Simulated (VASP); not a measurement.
Crystal: InSb.

```xyz
2
Lattice="0.0000 3.2391 3.2391 3.2391 0.0000 3.2391 3.2391 3.2391 0.0000" Properties=species:S:1:pos:R:3 pbc="T T T"
In    0.0000    0.0000    0.0000
Sb    1.6196    1.6196    1.6196
```

Base run:

```yaml
Program: VASP 6.6.1
Functional: PBE
Potentials_or_basis: VASP PAW PBE potentials, release 64 (In_d, Sb)
Cutoff: 500 eV
k_mesh: 12 × 12 × 12
Occupations: gaussian, width 0.1 eV
Spin: no spin polarisation
```

Its results: band gap on the k mesh zero (filled and empty bands touch); pressure 3.1 GPa.

Task: The run is repeated on the same cell with these changes: k mesh from 12 × 12 × 12 to 4 × 4 × 4. What comes out?

Result: Band gap on the k mesh zero (filled and empty bands touch); pressure 3.7 GPa.

Caveats: some runs use coarse meshes; semilocal functionals underestimate gaps, and a narrow one can read as zero; spin-orbit coupling is left out, which moves the levels of the heavy elements; the cell stands under pressure (at least some runs).

Run times: of two timed runs behind this (PBE single point; inputs of 2 atoms), the shorter took 14 s of wall time and the longer 42 s, on one MPI rank of Intel Xeon 8481C. Launch command: `mpirun -np 1 vasp_std > vasp.out`. The hosts were shared with other jobs.
